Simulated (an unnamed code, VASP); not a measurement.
## C: VASP beside the unnamed code

```
C
1.0
     1.23248    0.71157    3.36094
    -1.23248    0.71157    3.36094
     0.00000   -1.42315    3.36094
C
2
Cartesian
  0.0000 0.0150 1.7035
  0.0000 -0.0150 8.3794
```

Change from the starting cell: mode 4 frozen in at +0.024 Å and mode 6 at +0.015 Å (largest displacements).

Alike in both runs: task single point; functional PBE; dispersion D3(BJ); k mesh 15 × 15 × 15; occupations gaussian, width 0.05 eV; no spin polarisation.

|  | VASP | unnamed code |
| --- | --- | --- |
| version | VASP 6.6.1 | unnamed code |
| potentials or method | VASP PAW PBE potentials, release 64 (C) | scalar-relativistic, plane waves, PAW |
| plane-wave cutoff (eV) | 520 | 520 |
| valence electrons in the cell | 8 | 8 |

VASP gave:

* gap on the k mesh at the Fermi level (eV): 0.25
* least direct gap on the mesh (eV): 0.25
* pressure (GPa): 0.7
* traceless stress, the component that is largest in VASP (GPa): 3.53
* rms of the force components (eV/Å): 1.001

Question: Which values does the unnamed code return?

Answer: gap on the k mesh at the Fermi level (eV): 0.25; least direct gap on the mesh (eV): 0.25; pressure (GPa): 0.3; traceless stress, the component that is largest in VASP (GPa): 3.20; rms of the force components (eV/Å): 1.000.

Atom by atom the forces differ by 0.002 eV/Å (rms over components).

How long it took:

|  | VASP | unnamed code |
| --- | --- | --- |
| wall time | not given | 4.7 s |
| run on | 1 core | 1 thread |
| processor | Intel Xeon Platinum 8488C (Sapphire Rapids) | AMD EPYC 9R45 (Zen 5) |
| launch command | `mpirun -np 1 vasp_std > vasp.out` | `dft run input.yaml --threads 1 --pin off --max-ram 2048MiB --backend cpu --events-out ev --progress --plain --runs-dir out` |

Each run was timed once on a host shared with other jobs, which can slow it. A time includes anything else that the run computed. The unnamed code was a development build. These times show the scale of the cost.
